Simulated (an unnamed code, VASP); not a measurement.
# HgS: VASP beside the unnamed code

```
Hg S
1.0
     0.00000    2.96519    2.96519
     2.96519    0.00000    2.96519
     2.96519    2.96519    0.00000
Hg S
1 1
Cartesian
  0.0000 0.0000 0.0000
  1.4826 1.4826 1.4826
```

Alike in both runs: task single point; functional HSE06; k mesh 6 × 6 × 6; occupations fermi-dirac, width 0.02 eV; no spin polarisation.

|  | VASP | unnamed code |
| --- | --- | --- |
| version | VASP 6.6.1 | unnamed code |
| potentials or method | VASP PAW PBE potentials, release 64 (Hg, S) | plane waves, PAW |
| plane-wave cutoff (eV) | 400 | 420 |
| valence electrons in the cell | 18 | 26 |

```tsv
	VASP	unnamed code	unnamed code less VASP
pressure (GPa)	0.0	-0.2	-0.21
```

VASP's potentials hold 18 valence electrons a cell and the unnamed code's 26, so a difference there can come from the potentials and not from the codes. The unnamed code's warnings: stress exchange threshold loose, stress scf threshold loose.

Spin-orbit coupling is off throughout.

How long it took:

|  | VASP | unnamed code |
| --- | --- | --- |
| wall time | not given | 54 s |
| run on | 1 core | 2 threads |
| processor | AMD EPYC 7R13 (Zen 3) | Arm Neoverse V1 |
| launch command | `mpirun -np 1 vasp_std > vasp.out` | `dft run input.yaml --threads 2 --pin off --max-ram 2211MiB --backend cpu --events-out ev --progress --plain --runs-dir out` |

Each run was timed once on a host shared with other jobs, which can slow it. A run may also have computed things that aren't shown. The unnamed code was a development build.
